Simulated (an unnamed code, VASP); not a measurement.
# Two plane-wave programs on CdIn2O4

```
Cd In O
1.0
     0.00000    4.58300    4.58300
     4.58300    0.00000    4.58300
     4.58300    4.58300    0.00000
Cd In O
2 4 8
Direct
  0.00000 0.00000 0.00000
  0.25000 0.25000 0.25000
  0.62500 0.62500 0.62500
  0.12500 0.62500 0.62500
  0.62500 0.62500 0.12500
  0.62500 0.12500 0.62500
  0.86500 0.86500 0.86500
  0.84500 0.38500 0.38500
  0.86500 0.86500 0.40500
  0.38500 0.84500 0.38500
  0.40500 0.86500 0.86500
  0.38500 0.38500 0.38500
  0.86500 0.40500 0.86500
  0.38500 0.38500 0.84500
```

Alike in both runs: task relaxation of cell and atoms; functional LDA; k mesh 6 × 6 × 6; occupations fermi-dirac, width 0.02 eV; no spin polarisation.

|  | VASP | unnamed code |
| --- | --- | --- |
| version | VASP 6.6.1 | unnamed code |
| potentials or method | VASP PAW LDA potentials, release 64 (Cd, In_d, O) | PAW plane waves |
| plane-wave cutoff (eV) | 600 | 420 |
| valence electrons in the cell | 124 | 140 |

The unnamed code gave:

| Item | Value |
| --- | --- |
| gap on the k mesh at the Fermi level, each at its own relaxed structure (eV) | 1.07 |
| relaxed volume (Å³/atom) | 13.42 |
| relaxed length of the cell vector where the two differ most in proportion (Å) | 6.429 |

Task: Estimate VASP's values.

Result: gap on the k mesh at the Fermi level, each at its own relaxed structure (eV): 1.07; relaxed volume (Å³/atom): 13.51; relaxed length of the cell vector where the two differ most in proportion (Å): 6.443.

The unnamed code warns that its potentials were made for another functional, while VASP's fit it. LDA's correlation is that of Perdew and Zunger in VASP and of Perdew and Wang (1992) in the unnamed code. VASP's potentials hold 124 valence electrons a cell and the unnamed code's 140, so a difference there can come from the potentials and not from the codes.

Run times:

|  | VASP | unnamed code |
| --- | --- | --- |
| wall time | not given | 12 s |
| run on | 1 core | 4 threads |
| processor | virtual AMD Turin | AMD EPYC 9R45 (Zen 5) |
| launch command | `mpirun -np 1 vasp_std > vasp.out` | `dft run input.yaml --threads 4 --pin off --max-ram 10240MiB --backend cpu --events-out ev --progress --plain --runs-dir out` |

Each time is that of a single run on a shared host, so it is rough. The unnamed code's time covers its whole relaxation, of 7 steps. The unnamed code was a development build.
